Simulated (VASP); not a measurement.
Write the native input for VASP 6.6.1 that does the following.

* Task: electric field gradients
* Functional: PBE
* Potentials or basis: VASP PAW PBE potentials, release 64 (P)
* Cutoff: 400 eV
* k mesh: 15 × 15 × 15
* Occupations: fermi-dirac, width 0.03 eV
* Spin: no spin polarisation
* Dipole correction: no
* Further INCAR settings: ALGO = Normal; EDIFF = 1e-08; NBANDS = 8

The structure of P lies in POSCAR:

```
P
1.0
    2.4967806350      0.0000000000      0.0000000000
    0.0000000000      2.4967806350      0.0000000000
    0.0000000000      0.0000000000      2.3484820052
P
1
Direct
    0.0000000000      0.0000000000      0.0000000000
```

This cell differs from its parent crystal: z stretched by -4 % at fixed volume.

The input as run:

INCAR

```
PREC = Accurate
ENCUT = 400
EDIFF = 1E-8
ISMEAR = -1
SIGMA = 0.03
LREAL = F
LASPH = T
NELM = 120
ALGO = Normal
ISIF = 2
LWAVE = F
LCHARG = F
GGA = PE
LEFG = T
NBANDS = 8
GGA_COMPAT = F
```

KPOINTS

```
regular mesh
0
Gamma
  15 15 15
```

Potentials or basis: VASP PAW PBE potentials, release 64 (P).

Launch:

```bash
$ cat potpaw_PBE.64/P/POTCAR > POTCAR
$ mpirun -np 1 vasp_std > vasp.out
```

It gave:

- Pressure: 0.2 GPa

Caveat: without QUAD_EFG the Cq values of the log hold for a quadrupole moment of 1 mb, not for the nuclei.

Run time: 15 s on 1 thread of Intel Xeon 8259CL, with other jobs on the host, peak memory 0.12 GiB.
